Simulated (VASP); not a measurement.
# BN: single point with r2SCAN

The system is BN.

```
B N
1.0
     0.00000    1.76802    1.76802
     1.76802    0.00000    1.76802
     1.76802    1.76802    0.00000
B N
1 1
Direct
  0.00000 0.00000 0.00000
  0.25000 0.25000 0.25000
```

- Program: VASP 6.6.1
- Task: single point
- Functional: r2SCAN
- Potentials or basis: VASP PAW PBE potentials, release 64 (B, N)
- Cutoff: 660 eV
- k mesh: 12 × 12 × 12
- Occupations: gaussian, width 0.02 eV
- Spin: no spin polarisation

```yaml
Pressure: 28.6 GPa
Band_gap_on_the_k_mesh: 5.05 eV (least direct gap 9.85 eV)
```

Levels at points of the mesh, in eV from the valence-band top:
```tsv
k point	band 1	band 2	band 3	band 4	band 5	band 6	band 7	band 8	band 9
(0.00, 0.00, 0.00)	-22.08	0.00	0.00	0.00	9.85	9.85	9.85	12.23	27.47
(0.50, 0.00, 0.00)	-17.46	-11.72	-2.15	-2.15	11.70	11.84	11.84	17.12	25.93
(0.50, 0.50, 0.00)	-15.94	-9.78	-5.44	-5.44	5.05	10.20	20.34	20.34	23.43
```

It took 47 s on 1 thread of Intel Xeon 8481C (shared host), peak memory 0.14 GiB.

Caveat: the cell stands under pressure; the PAW data sets were made with another functional, which shifts forces and pressure a little. r2SCAN opens gaps a little over a GGA but as a rule still falls short of measured ones.
